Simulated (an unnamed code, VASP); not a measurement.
## Two plane-wave programs on NaCl

POSCAR

```
NaCl
1.0
    0.0000000000      2.9909498675      3.2461285094
    2.9909498675      0.0000000000      3.2461285094
    2.9909498675      2.9909498675      0.0000000000
Na Cl
1 1
Direct
    0.0000000000      0.0000000000      0.0000000000
    0.2500000000      0.2500000000      0.2500000000
```

Contents of INCAR.step1:

```
SYSTEM = NaCl
PREC     = Accurate       ! precision mode
ENCUT    = 520            ! plane-wave cutoff, eV
EDIFF    = 1E-5           ! SCF threshold, eV
ISMEAR   = 0              ! smearing method
SIGMA    = 0.01           ! smearing width, eV
LREAL    = .FALSE.        ! projectors in reciprocal space
LASPH    = .TRUE.         ! aspherical terms in the spheres
NELM     = 100            ! most SCF steps
ALGO     = Normal         ! electronic algorithm
ISIF     = 2              ! what is computed and relaxed
LWAVE    = .TRUE.         ! write WAVECAR
NBANDS   = 14             ! bands
GGA      = PE             ! functional
KPAR     = 2
```

Contents of INCAR.step2:

```
SYSTEM = NaCl
PREC     = Accurate       ! precision mode
ENCUT    = 520            ! plane-wave cutoff, eV
EDIFF    = 1E-6           ! SCF threshold, eV
ISMEAR   = 0              ! smearing method
SIGMA    = 0.01           ! smearing width, eV
LREAL    = .FALSE.        ! projectors in reciprocal space
LASPH    = .TRUE.         ! aspherical terms in the spheres
NELM     = 100            ! most SCF steps
ALGO     = Normal         ! electronic algorithm
ISIF     = 2              ! what is computed and relaxed
LWAVE    = .FALSE.        ! write WAVECAR
LCHARG   = .TRUE.         ! write CHGCAR
GGA      = PE             ! functional
LHFCALC  = .TRUE.         ! exact exchange
HFSCREEN = 0.2079         ! screening, 1/A
PRECFOCK = Normal       
LVHAR    = .TRUE.       
NBANDS   = 14             ! bands
ISTART   = 1            
KPAR     = 2
```

File KPOINTS:

```
regular mesh
0
G
  6 6 6
  0 0 0
```

Input for the unnamed code:

```yaml
crystal:
  lattice:
    - [0.0, 2.9909498675, 3.2461285094]
    - [2.9909498675, 0.0, 3.2461285094]
    - [2.9909498675, 2.9909498675, 0.0]
  atoms:
    - { symbol: Na, position: [0.0, 0.0, 0.0] }
    - { symbol: Cl, position: [0.25, 0.25, 0.25] }
kpoints:
  mp_grid: { grid: [6, 6, 6] }
  band_path:
    path:
      - [0.0, 0.0, 0.0]
      - [-0.5, -0.5, 0.0]
      - [-0.375, -0.375, 0.25]
      - [-0.375, 0.0, 0.375]
      - [0.0, 0.0, 0.5]
      - [-0.5, -0.25, 0.25]
      - [0.104167, 0.104167, 0.208333]
    npoints: 1
hamiltonian:
  xc: hse06
scf:
  occupations: { method: fixed }
  n_extra_bands: 4
output:
  forces: true
  stress: true
  eigenvalues: true
```

Change from the starting cell: epitaxial_xy strain -3.1%.

Alike in both runs: task single point; functional HSE06; k mesh 6 × 6 × 6; no spin polarisation.

|  | VASP | unnamed code |
| --- | --- | --- |
| version | VASP 6.6.1 | unnamed code |
| potentials or method | VASP PAW PBE potentials, release 64 (Na_pv, Cl) | plane waves, PAW |
| plane-wave cutoff (eV) | 520 | 420 |
| occupations | gaussian, width 0.01 eV | fixed |
| valence electrons in the cell | 14 | 16 |

```tsv
	VASP	unnamed code	unnamed code less VASP
gap on the k mesh at the Fermi level (eV)	6.22	6.23	+0.009
pressure (GPa)	0.6	0.6	-0.03
traceless stress, the component that is largest in VASP (GPa)	-0.18	-0.19	-0.007
```

VASP's potentials hold 14 valence electrons a cell and the unnamed code's 16, so a difference there can come from the potentials and not from the codes. The unnamed code's warnings: stress exchange threshold loose, stress scf threshold loose.

Cost of the runs:

- unnamed code: 17 s of wall time on 4 threads (processor not recorded), started by `dft run input.yaml --threads 4 --pin off --max-ram 3686MiB --backend cpu --events-out ev --progress --plain --runs-dir out`.

Each run was timed once on a shared host, so it is rough. A run may also have computed things that aren't shown. The unnamed code was a development build.
